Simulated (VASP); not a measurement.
# Ca (Pm-3m) in VASP: a series of runs

Runs on Ca. Level: LDA. Tasks: single point, relaxation of cell and atoms.

All numbers are computed with VASP 6.6.1; they aren't measurements. Logs are shortened: lines on timing, memory, paths and dates and some standing lists are left out, and cuts for length are marked.

### Step 1. The cell of the first run

It takes space group Pm-3m (No. 221, cubic). Conventional cell: a = 3.386 Å, b = 3.386 Å, c = 3.386 Å, α = 90.00°, β = 90.00°, γ = 90.00°. Ca (site symmetry m-3m) has 6 Ca at 3.39 Å within 4.5 Å.

This isn't the form of Ca at room conditions, which is fcc.

### Step 2. Single point, LDA

Contents of INCAR:

```
PREC = Accurate
ENCUT = 500
EDIFF = 1E-6
ISMEAR = 0
SIGMA = 0.1
LREAL = False
LASPH = True
NELM = 120
ALGO = Normal
ISIF = 2
LWAVE = False
LCHARG = False
NBANDS = 11
GGA_COMPAT = False
```

Contents of KPOINTS:

```
regular mesh
0
Gamma
  14 14 14
```

Contents of POSCAR:

```
Ca
1.0
    3.3859293359      0.0000000000      0.0000000000
    0.0000000000      3.3859293359      0.0000000000
    0.0000000000      0.0000000000      3.3859293359
Ca
1
Direct
    0.0000000000      0.0000000000      0.0000000000
```

Potentials or basis: VASP PAW LDA potentials, release 64 (Ca_sv).

The run is started by

```bash
$ cat potpaw_LDA.64/Ca_sv/POTCAR > POTCAR
$ mpirun -np 1 vasp_std > vasp.out
```

OUTCAR:

```text
PREC = Accurate
   ENCUT = 500
   EDIFF = 1E-6
   ISMEAR = 0
   LREAL = False
   LASPH = True
   NELM = 120
   ISIF = 2

 ion  position               nearest neighbor table
   1  0.000  0.000  0.000-

  LATTYP: Found a simple cubic cell.
 ALAT       =     3.3859293359

  Lattice vectors:

 A1 = (   3.3859293359,   0.0000000000,   0.0000000000)
 A2 = (   0.0000000000,   3.3859293359,   0.0000000000)
 A3 = (   0.0000000000,   0.0000000000,   3.3859293359)

Analysis of symmetry for initial positions (statically):
=====================================================================
 Subroutine PRICEL returns:
 Original cell was already a primitive cell.

 Routine SETGRP: Setting up the symmetry group for a
 simple cubic supercell.

 Subroutine GETGRP returns: Found 48 space group operations
 (whereof 48 operations were pure point group operations)
 out of a pool of 48 trial point group operations.

The static configuration has the point symmetry O_h .

Analysis of symmetry for dynamics (positions and initial velocities):
=====================================================================
 Subroutine PRICEL returns:
 Original cell was already a primitive cell.

 Routine SETGRP: Setting up the symmetry group for a
 simple cubic supercell.

 Subroutine GETGRP returns: Found 48 space group operations
 (whereof 48 operations were pure point group operations)
 out of a pool of 48 trial point group operations.

The dynamic configuration has the point symmetry O_h .

 Subroutine INISYM returns: Found 48 space group operations
 (whereof 48 operations are pure point group operations),
 and found     1 'primitive' translations

----------------------------------------------------------------------------------------

                                     Primitive cell

  volume of cell :      38.8180

  direct lattice vectors                    reciprocal lattice vectors
     3.385929336  0.000000000  0.000000000     0.295339891  0.000000000  0.000000000
     0.000000000  3.385929336  0.000000000     0.000000000  0.295339891  0.000000000
     0.000000000  0.000000000  3.385929336     0.000000000  0.000000000  0.295339891

  length of vectors
     3.385929336  3.385929336  3.385929336     0.295339891  0.295339891  0.295339891

  position of ions in fractional coordinates (direct lattice)
     0.000000000  0.000000000  0.000000000

  ion indices of the primitive-cell ions
   primitive index   ion index
                 1           1

----------------------------------------------------------------------------------------

 KPOINTS: regular mesh

Automatic generation of k-mesh.
 Grid dimensions read from file:
 generate k-points for:   14   14   14

 Generating k-lattice:

  Cartesian coordinates                     Fractional coordinates (reciprocal lattice)
     0.021095706  0.000000000  0.000000000     0.071428571  0.000000000  0.000000000
     0.000000000  0.021095706  0.000000000     0.000000000  0.071428571  0.000000000
     0.000000000  0.000000000  0.021095706     0.000000000  0.000000000  0.071428571

  Length of vectors
     0.021095706  0.021095706  0.021095706

  Shift w.r.t. Gamma in fractional coordinates (k-lattice)
     0.000000000  0.000000000  0.000000000

 Subroutine IBZKPT returns following result:
 ===========================================

 Found    120 irreducible k-points:

 Following reciprocal coordinates:
            Coordinates               Weight
  0.000000  0.000000  0.000000      1.000000
  0.071429  0.000000  0.000000      6.000000
  0.142857  0.000000  0.000000      6.000000
  0.214286  0.000000  0.000000      6.000000
  0.285714  0.000000  0.000000      6.000000
  0.357143  0.000000  0.000000      6.000000
[... 16 lines left out ...]
  0.285714  0.214286  0.000000     24.000000
  0.357143  0.214286  0.000000     24.000000
 [... further k-points ...]
   k-points           NKPTS =    120   k-points in BZ     NKDIM =    120   number of bands    NBANDS=     11
   number of dos      NEDOS =    301   number of ions     NIONS =      1
   total plane-waves  NPLWV =  21952
   dimension x,y,z NGX =    28 NGY =   28 NGZ =   28
   dimension x,y,z NGXF=    56 NGYF=   56 NGZF=   56
   ions per type =               1
   NGX,Y,Z   is equivalent  to a cutoff of  13.75, 13.75, 13.75 a.u.
   NGXF,Y,Z  is equivalent  to a cutoff of  27.50, 27.50, 27.50 a.u.
 SYSTEM =  unknown system
   PREC   = accura    normal or accurate (medium, high low for compatibility)
   ISTART =      0    job   : 0-new  1-cont  2-samecut
   ICHARG =      2    charge: 1-file 2-atom 10-const
   ISPIN  =      1    spin polarized calculation?
   LNONCOLLINEAR =      F non collinear calculations
   LSORBIT =      F    spin-orbit coupling
   LASPH  =      T    aspherical Exc in radial PAW
   ENCUT  =  500.0 eV  36.75 Ry    6.06 a.u.   6.17  6.17  6.17*2*pi/ulx,y,z
   NELM   =    120;   NELMIN=  2; NELMDL= -5     # of ELM steps
   EDIFF  = 0.1E-05   stopping-criterion for ELM
   LREAL  =      F    real-space projection
   EDIFFG = 0.1E-04   stopping-criterion for IOM
   NSW    =      0    number of steps for IOM
   IBRION =     -1    ionic relax: 0-MD 1-quasi-New 2-CG
   NFREE  =      0    steps in history (QN), initial steepest desc. (CG)
   ISIF   =      2    stress and relaxation
   ISYM   =      2    0-nonsym 1-usesym 2-fastsym
   POTIM  = 0.5000    time-step for ionic-motion
   TEBEG  =    0.0;   TEEND  =   0.0 temperature during run
   PSTRESS=    0.0 pullay stress
   NELECT =      10.0000    total number of electrons
   NUPDOWN=      -1.0000    fix difference up-down
   EMIN   =  10.00;   EMAX   =-10.00  energy-range for DOS
   EFERMI =   0.00;   METHOD = LEGACY
   ISMEAR =     0;   SIGMA  =   0.10  broadening in eV -4-tet -1-fermi 0-gaus
   EFERMI_NEDOS =   21; number of points for ismear=-14 and -15
   IALGO  =     38    algorithm
   IMIX   =      4    mixing-type and parameters
     AMIX     =   0.40;   BMIX     =  1.00
     AMIX_MAG =   1.60;   BMIX_MAG =  1.00
  volume/ion in A,a.u.               =      38.82       261.96
  Fermi-wavevector in a.u.,A,eV,Ry     =   1.041670  1.968471 14.763369  1.085077
  Thomas-Fermi vector in A             =   2.176301
   LORBIT       =      0    0 simple, 1 ext, 2 COOP (PROOUT), +10 PAW based schemes
   GGA     = CA    functional components
   LHFCALC =     F    Hartree Fock is set to
   AEXX    =    0.0000 exact exchange contribution
   IVDW    =     0    specifies the selected vdW correction
   LEPSILON=     F    determine dielectric tensor
   LRPA    =     F    only Hartree local field effects (RPA)
 non-spin polarized calculation
 Gauss-broadening in eV      SIGMA  =   0.10
  energy-cutoff  :      500.00
  volume of cell :       38.82
 maximum number of plane-waves:      1021
 NGX is ok and might be reduce to    28

 number of electron      10.0000002 magnetization

 Free energy of the ion-electron system (eV)
  ---------------------------------------------------
  ext. energy  EPLUGINS =         0.00000000
  ---------------------------------------------------
  free energy    TOTEN  =        -1.82802162 eV

  energy without entropy =       -1.82324326  energy(sigma->0) =       -1.82563244

 E-fermi :   2.0106     XC(G=0):  -8.2155

 val. band max:        2.0084626247   @ k =   0.5000   0.2857   0.0000
 cond. band min:       2.0116463190   @ k =   0.4286   0.0000   0.0000
 fundamental gap:      0.0031836943
 Fermi energy:         2.0105646542

 k-point     1 :       0.0000    0.0000    0.0000
  band No.  band energies     occupation
      1     -39.5290      2.00000
      2     -20.6735      2.00000
      3     -20.6735      2.00000
      4     -20.6735      2.00000
      5      -1.9817      2.00000
      6       2.6996      0.00000
      7       2.6996      0.00000
      8       6.3734      0.00000
      9       6.3734      0.00000
     10       6.3734      0.00000
     11      11.3185      0.00000

 k-point     2 :       0.0714    0.0000    0.0000
  band No.  band energies     occupation
      1     -39.5275      2.00000
      2     -20.6894      2.00000
      3     -20.6721      2.00000
      4     -20.6721      2.00000
      5      -1.9022      2.00000
      6       2.7237      0.00000
      7       2.7334      0.00000
      8       6.2790      0.00000
      9       6.2790      0.00000
     10       6.3797      0.00000
     11      10.7925      0.00000

 k-point     3 :       0.1429    0.0000    0.0000
  band No.  band energies     occupation
      1     -39.5232      2.00000
      2     -20.7337      2.00000
      3     -20.6684      2.00000
      4     -20.6684      2.00000
      5      -1.6684      2.00000
      6       2.7925      0.00000
      7       2.8135      0.00000
      8       6.0363      0.00000
      9       6.0363      0.00000
     10       6.3972      0.00000
     11       9.7883      0.00000

 k-point     4 :       0.2143    0.0000    0.0000
  band No.  band energies     occupation
      1     -39.5171      2.00000
      2     -20.7972      2.00000
      3     -20.6629      2.00000
      4     -20.6629      2.00000
      5      -1.2943      2.00000
      6       2.8722      0.00000
      7       2.8957      0.00000
      8       5.7289      0.00000
      9       5.7289      0.00000
     10       6.4226      0.00000
     11       8.8377      0.00000
[... 239 lines left out ...]
 k-point    22 :       0.2143    0.2143    0.0000
  band No.  band energies     occupation
      1     -39.5054      2.00000
      2     -20.7886      2.00000
      3     -20.7799      2.00000
      4     -20.6526      2.00000
      5      -0.6426      2.00000
      6       2.9900      0.00000
      7       3.2677      0.00000
      8       4.9329      0.00000
      9       5.7221      0.00000
     10       5.9323      0.00000
     11       9.4264      0.00000

 k-point    23 :       0.2857    0.2143    0.0000
  band No.  band energies     occupation
      1     -39.4987      2.00000
      2     -20.8527      2.00000
      3     -20.7766      2.00000
      4     -20.6466      2.00000
      5      -0.1811      2.00000
      6       2.9335      0.00000
      7       3.4220      0.00000
      8       4.7116      0.00000
      9       5.5150      0.00000
     10       5.9084      0.00000
     11       8.7242      0.00000

 k-point    24 :       0.3571    0.2143    0.0000
  band No.  band energies     occupation
      1     -39.4926      2.00000
      2     -20.9133      2.00000
      3     -20.7700      2.00000
      4     -20.6413      2.00000
      5       0.3620      2.00000
      6       2.6472      0.00000
      7       3.5314      0.00000
      8       4.6978      0.00000
      9       5.2980      0.00000
     10       5.9405      0.00000
     11       8.1265      0.00000

 [... further k-points ...]

------------------------ aborting loop because EDIFF is reached ----------------------------------------

  FORCE on cell =-STRESS in cart. coord.  units (eV):
  Direction    XX          YY          ZZ          XY          YZ          ZX
  --------------------------------------------------------------------------------------
  -------------------------------------------------------------------------------------
  Total       -0.0875295     -0.0875295     -0.0875295      0.0000000     -0.0000000      0.0000000
  in kB       -3.6126940     -3.6126940     -3.6126940      0.0000000     -0.0000000      0.0000000
  external PRESSURE =      -3.6126940 kB  Pullay stress =       0.0000000 kB

 VOLUME and BASIS-vectors are now :
 -----------------------------------------------------------------------------
  energy-cutoff  :      500.00
  volume of cell :       38.82
      direct lattice vectors                 reciprocal lattice vectors
     3.385929336  0.000000000  0.000000000     0.295339891  0.000000000  0.000000000
     0.000000000  3.385929336  0.000000000     0.000000000  0.295339891  0.000000000
     0.000000000  0.000000000  3.385929336     0.000000000  0.000000000  0.295339891

 POSITION                                       TOTAL-FORCE (eV/Angst)
 -----------------------------------------------------------------------------------
      0.00000      0.00000      0.00000         0.000000      0.000000      0.000000
 -----------------------------------------------------------------------------------
    total drift:                               -0.000000     -0.000000     -0.000000

  FREE ENERGIE OF THE ION-ELECTRON SYSTEM (eV)
  ---------------------------------------------------
  free  energy   TOTEN  =        -1.8280216167 eV

  energy  without entropy=       -1.8232432643  energy(sigma->0) =       -1.82563244
```

Run time: 28 s. Hardware: 1 thread of Intel Xeon 8481C, shared host; peak memory 0.17 GiB.

What came out:

* Free energy: -1.8280 eV
* Pressure: -0.4 GPa
* Band gap on the k mesh: zero (bands 5 and 6 overlap by 0.98 eV)

### Step 3. Relaxation of cell and atoms, LDA

This run uses another cell than the first one, of 47.83 Å³/atom.

Contents of INCAR:

```
SYSTEM = Ca
PREC     = Accurate       ! precision mode
ENCUT    = 500            ! plane-wave cutoff, eV
EDIFF    = 1E-7           ! SCF threshold, eV
ISMEAR   = 0              ! smearing method
SIGMA    = 0.1            ! smearing width, eV
LREAL    = .FALSE.        ! projectors in reciprocal space
LASPH    = .TRUE.         ! aspherical terms in the spheres
NELM     = 120            ! most SCF steps
ALGO     = Normal         ! electronic algorithm
ISIF     = 3              ! what is computed and relaxed
LWAVE    = .FALSE.        ! write WAVECAR
LCHARG   = .FALSE.        ! write CHGCAR
IBRION   = 2              ! ionic algorithm
NSW      = 60             ! ionic steps
EDIFFG   = -0.03          ! ionic threshold
GGA_COMPAT= .FALSE.      
NELMIN   = 4
```

Contents of KPOINTS:

```
Automatic mesh
0
G
  13 13 13
  0 0 0
```

Contents of POSCAR:

```
Ca
1.0
    3.6300000000      0.0000000000      0.0000000000
    0.0000000000      3.6300000000      0.0000000000
    0.0000000000      0.0000000000      3.6300000000
Ca
1
Direct
    0.0000000000      0.0000000000      0.0000000000
```

Potentials or basis: VASP PAW LDA potentials, release 64 (Ca_sv).

The run is started by

```bash
$ cat potpaw_LDA.64/Ca_sv/POTCAR > POTCAR
$ mpirun -np 1 vasp_std > vasp.out
```

Wall time 84 s (1 thread of Intel Xeon 8481C, shared host); peak memory 0.17 GiB.

The run converged. Its results:

```
Free energy                           : -1.8288 eV
Relaxed volume                        : 38.03 Å³/atom
Relaxed cell                          : a = 3.363 Å, b = 3.363 Å, c = 3.363 Å, α = 90.00°, β = 90.00°, γ = 90.00°
Space group after relaxing (to 0.1 Å) : Pm-3m (No. 221)
Energy gained by relaxing             : 72.1 meV/atom
Ionic steps                           : 4
Pressure after relaxing               : 0.1 GPa
Band gap on the k mesh                : zero (bands 5 and 6 overlap by 0.71 eV)
```

Step by step:
```tsv
step	energy change (eV)	largest force (eV/Å)	pressure (GPa)	volume (Å³)
1	0.0000	0.0000	-2.04	47.83
2	-0.0449	0.0000	-1.42	43.74
3	-0.0704	0.0000	-0.41	39.47
4	-0.0721	0.0000	0.05	38.03
```

Final structure:
```
Ca
1.0
     3.36278    0.00000    0.00000
     0.00000    3.36278    0.00000
     0.00000    0.00000    3.36278
Ca
1
Cartesian
  0.0000 0.0000 0.0000
```

Levels at points of the mesh, in eV from the Fermi level:
```tsv
k point	band 3	band 4	band 5	band 6	band 7	band 8
(0.00, 0.00, 0.00)	-22.60	-22.60	-3.97	0.73	0.73	4.48
```

Caveat: the volume moved by over 15 % at a fixed basis, so the end points are rough.

### Step 4. Single point, LDA

This run uses another cell than the first one, of 38.06 Å³/atom.

Contents of INCAR:

```
PREC     = Accurate       # precision mode
ENCUT    = 500            # plane-wave cutoff, eV
EDIFF    = 1E-6           # SCF threshold, eV
ISMEAR   = 0              # smearing method
SIGMA    = 0.1            # smearing width, eV
LREAL    = F              # projectors in reciprocal space
LASPH    = T              # aspherical terms in the spheres
NELM     = 120            # most SCF steps
ALGO     = Normal         # electronic algorithm
ISIF     = 2              # what is computed and relaxed
LWAVE    = F              # write WAVECAR
LCHARG   = F              # write CHGCAR
GGA      = CA             # functional
NBANDS   = 11             # bands
GGA_COMPAT= F
```

Contents of KPOINTS:

```
Automatic mesh
0
Gamma
  14 14 14
```

Contents of POSCAR:

```
Ca
1.0
    3.3636528401      0.0000000000      0.0000000000
    0.0000000000      3.3636528401      0.0000000000
    0.0000000000      0.0000000000      3.3636528401
Ca
1
Direct
    0.0000000000      0.0000000000      0.0000000000
```

The run is started by

```bash
$ cat potpaw_LDA.64/Ca_sv/POTCAR > POTCAR
$ mpirun -np 1 vasp_std > vasp.out
```

Wall time 20 s (1 thread of Intel Xeon 8481C, shared host); peak memory 0.17 GiB.

The run converged. Its results:

| Property | Result |
| --- | --- |
| Free energy | -1.8289 eV |
| Pressure | -0.1 GPa |
| Band gap on the k mesh | zero (bands 5 and 6 overlap by 0.97 eV) |

Levels at points of the mesh, in eV from the Fermi level:
```tsv
k point	band 1	band 2	band 3	band 4	band 5	band 6	band 7	band 8	band 9	band 10
(0.00, 0.00, 0.00)	-41.50	-22.64	-22.64	-22.64	-4.02	0.68	0.68	4.44	4.44	4.44
(0.50, 0.00, 0.00)	-41.47	-22.97	-22.61	-22.61	-1.19	-0.35	1.24	3.01	3.01	4.57
(0.50, 0.50, 0.00)	-41.44	-22.93	-22.93	-22.58	-0.59	0.93	2.79	2.79	3.35	3.35
(0.50, 0.50, 0.50)	-41.41	-22.89	-22.89	-22.89	0.56	0.56	0.56	5.32	5.32	6.06
```

### Step 5. Summary

```tsv
task	cell	k mesh	gap on the mesh (eV)	pressure (GPa)
single point	a = 3.386 Å, 1 atom	14 × 14 × 14	none	-0.4
relaxation of cell and atoms	relaxed from a = 3.630 Å, 1 atom	13 × 13 × 13	none	0.1
single point	a = 3.364 Å, 1 atom	14 × 14 × 14	none	-0.1
```

Alike in all rows: level LDA; potentials or basis VASP PAW LDA potentials, release 64 (Ca_sv); no spin polarisation; cutoff (eV) 500; smearing gaussian 0.1 eV.

Caveats: the volume moved by over 15 % at a fixed basis, so the end points are rough (at least some runs).

Absolute energies hang on the potentials; compare differences alone.

The gap in the log of VASP goes by the Fermi energy; the results here count the filled bands.